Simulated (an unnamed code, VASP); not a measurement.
**Sn3H: VASP beside the unnamed code**

```
CELL_PARAMETERS angstrom
3.35619 0.00000 0.00000
-1.67809 2.90654 0.00000
0.00000 0.00000 8.97982
ATOMIC_POSITIONS crystal
Sn 0.00000 0.00000 0.00000
Sn 0.66667 0.33333 0.67215
Sn 0.66667 0.33333 0.32785
H 0.00000 0.00000 0.50000
```

Change from the starting cell: species swapped into the Mg3Zn type (P-6m2, No. 187).

Alike in both runs: functional PBE; k mesh 6 × 6 × 2; occupations gaussian, width 0.1 eV; no spin polarisation.

The unnamed code relaxed the structure, and its values are those at the end. VASP's run is a single point on that final structure, the one shown.

```csv
,VASP,unnamed code
version,VASP 6.6.1,unnamed code
potentials or method,"VASP PAW PBE potentials, release 64 (Sn_d, H)","scalar-relativistic, plane waves, PAW"
plane-wave cutoff (eV),520,420
valence electrons in the cell,43,43
```

```tsv
	VASP	unnamed code	unnamed code less VASP
gap on the k mesh at the Fermi level (eV)	none	none	-
pressure (GPa)	-0.1	0.0	+0.06
```

A gap of «none» marks a metal or a gap that the smearing closes.

The k mesh is coarse, so the values compare programs but aren't converged.

Cost of the runs:

|  | VASP | unnamed code |
| --- | --- | --- |
| wall time | not given | 35 s |
| run on | 1 core | 1 thread |
| processor | Intel Xeon 6975P-C (Granite Rapids) | Arm Neoverse V2 |
| launch command | `mpirun -np 1 vasp_std > vasp.out` | `dft run input.yaml --threads 1 --pin off --max-ram 2560MiB --backend cpu --events-out ev --progress --plain --runs-dir out` |

Each run was timed once on a host shared with other jobs, which can slow it. The unnamed code's time covers its whole relaxation, of 12 steps. The unnamed code was a development build.
